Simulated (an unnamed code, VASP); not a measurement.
**Two plane-wave programs on AgO**

File INCAR:

```
ALGO = Normal
EDIFF = 1E-6
ENCUT = 520
GGA = PS
ISIF = 2
ISMEAR = 0
LASPH = True
LCHARG = False
LREAL = False
LWAVE = False
NBANDS = 16
NELM = 60
PREC = Accurate
SIGMA = 0.15
```

Contents of KPOINTS:

```
k-points
0
Gamma
  18 18 18
```

File POSCAR:

```
AgO
1.0
    0.0000000000      2.2876000000      2.5284000000
    2.2876000000      0.0000000000      2.5284000000
    2.2876000000      2.2876000000      0.0000000000
Ag O
1 1
Direct
    0.0000000000      0.0000000000      0.0000000000
    0.7500000000      0.7500000000      0.7500000000
```

Input for the unnamed code:

```yaml
crystal:
  lattice:
    - [0.0, 2.2876, 2.5284]
    - [2.2876, 0.0, 2.5284]
    - [2.2876, 2.2876, 0.0]
  atoms:
    - { symbol: Ag, position: [0.0, 0.0, 0.0] }
    - { symbol: O, position: [0.75, 0.75, 0.75] }
basis:
  ecutwfc: 420
kpoints:
  mp_grid: { grid: [18, 18, 18] }
hamiltonian:
  xc: pbesol
scf:
  occupations: { method: gaussian, width: 0.15 }
output:
  forces: true
  stress: true
  eigenvalues: true
```

Change from the starting cell: strain -0.050 along x and y, +0.050 along z, atoms carried along.

Alike in both runs: task single point; functional PBEsol; k mesh 18 × 18 × 18; occupations gaussian, width 0.15 eV; no spin polarisation.

|  | VASP | unnamed code |
| --- | --- | --- |
| version | VASP 6.6.1 | unnamed code |
| potentials or method | VASP PAW PBE potentials, release 64 (Ag, O) | scalar-relativistic, plane waves, PAW |
| plane-wave cutoff (eV) | 520 | 420 |
| valence electrons in the cell | 17 | 25 |

The unnamed code gave:

| Quantity | Value |
| --- | --- |
| gap on the k mesh at the Fermi level (eV) | none |
| pressure (GPa) | 19.7 |
| traceless stress, the component that is largest in VASP (GPa) | 3.04 |

Problem. What did VASP give for the same quantities?

Solution. gap on the k mesh at the Fermi level (eV): none; pressure (GPa): 19.4; traceless stress, the component that is largest in VASP (GPa): 3.02.

VASP's potentials were made for PBE, not for PBEsol. A gap of «none» marks a metal or a gap that the smearing closes. The functional is the same, so the differences come from potentials, cutoffs and numerics. VASP's potentials hold 17 valence electrons a cell and the unnamed code's 25, so a difference there can come from the potentials and not from the codes.

Time and hardware:

|  | unnamed code | VASP |
| --- | --- | --- |
| wall time | 19 s | not given |
| run on | 1 thread | 1 core |
| processor | Arm Neoverse V1 | Intel Xeon Platinum 8488C (Sapphire Rapids) |
| launch command | `dft run input.yaml --threads 1 --pin off --max-ram 2560MiB --backend cpu --events-out ev --progress --plain --runs-dir out` | `mpirun -np 1 vasp_std > vasp.out` |

Each run was timed once on a shared host, so it is rough. A time includes anything else that the run computed. The unnamed code was a development build.
